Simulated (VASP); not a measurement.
Here is a VASP 6.6.1 calculation.

Contents of INCAR:

```
SYSTEM = Si6W
ALGO     = Normal         ! electronic algorithm
DIPOL    = 0.5 0.5 0.482
EDIFF    = 1E-7           ! SCF threshold, eV
ENCUT    = 520            ! plane-wave cutoff, eV
GGA      = PS             ! functional
IDIPOL   = 3            
ISIF     = 2              ! what is computed and relaxed
ISMEAR   = 0              ! smearing method
ISPIN    = 2              ! spin polarisation
LASPH    = .True.         ! aspherical terms in the spheres
LCHARG   = .True.         ! write CHGCAR
LDIPOL   = .True.       
LELF     = .True.         ! ELF
LMAXMIX  = 4              ! l up to which the mixer works
LORBIT   = 11             ! projections on sites
LREAL    = .False.        ! projectors in reciprocal space
LVACPOTAV= .True.       
LVHAR    = .True.       
LWAVE    = .False.        ! write WAVECAR
MAGMOM   = 0 0 0 0 0 0 4  ! initial moments
NBANDS   = 32             ! bands
NELM     = 150            ! most SCF steps
PREC     = Accurate       ! precision mode
SIGMA    = 0.05           ! smearing width, eV
```

File KPOINTS:

```
k-points
0
Gamma
  9 9 1
  0 0 0
```

POSCAR

```
Si6W
1.0
    3.8248883545      0.0000000000      0.0000000000
   -1.9124441773      3.3124504817      0.0000000000
    0.0000000000      0.0000000000     26.1211317213
Si W
6 1
Direct
    0.6666666667      0.3333333333      0.3254070340
    0.3333333333      0.6666666667      0.3559122531
    0.3333333333      0.6666666667      0.4464642100
    0.6666666667      0.3333333333      0.4756407863
    0.6666666667      0.3333333333      0.5672640819
    0.3333333333      0.6666666667      0.5929366410
    1.0000000000      1.0000000000      0.6071945718
```

Potentials or basis: VASP PAW PBE potentials, release 64 (Si, W_sv).

Command:

```sh
$ cat potpaw_PBE.64/Si/POTCAR potpaw_PBE.64/W_sv/POTCAR > POTCAR
$ mpirun -np 1 vasp_std > vasp.out
```

**Question.** Predict the site moments.

**Answer.** Si +0.20, +0.02, +0.04, +0.01, +0.00, -0.00; W +0.10 μB.

**Question.** Predict the net moment.

**Answer.** 0.93 μB per cell.

Forces on the atoms (eV/Å):
```
Si   0.000  0.000  0.396
Si   0.000  0.000 -0.713
Si   0.000  0.000  0.158
Si   0.000  0.000  0.175
Si   0.000  0.000 -3.135
Si   0.000  0.000 -0.873
W    0.000  0.000  3.992
```

Caveat: a moment this small can come from the mesh or the smearing; the PAW data sets were made with another functional, which shifts forces and pressure a little.

Time and hardware: the PBEsol single point behind this (7 atoms in its input) took 9.8 min of wall time on one MPI rank of AMD EPYC 9R45 (Zen 5). The host was shared with other jobs.
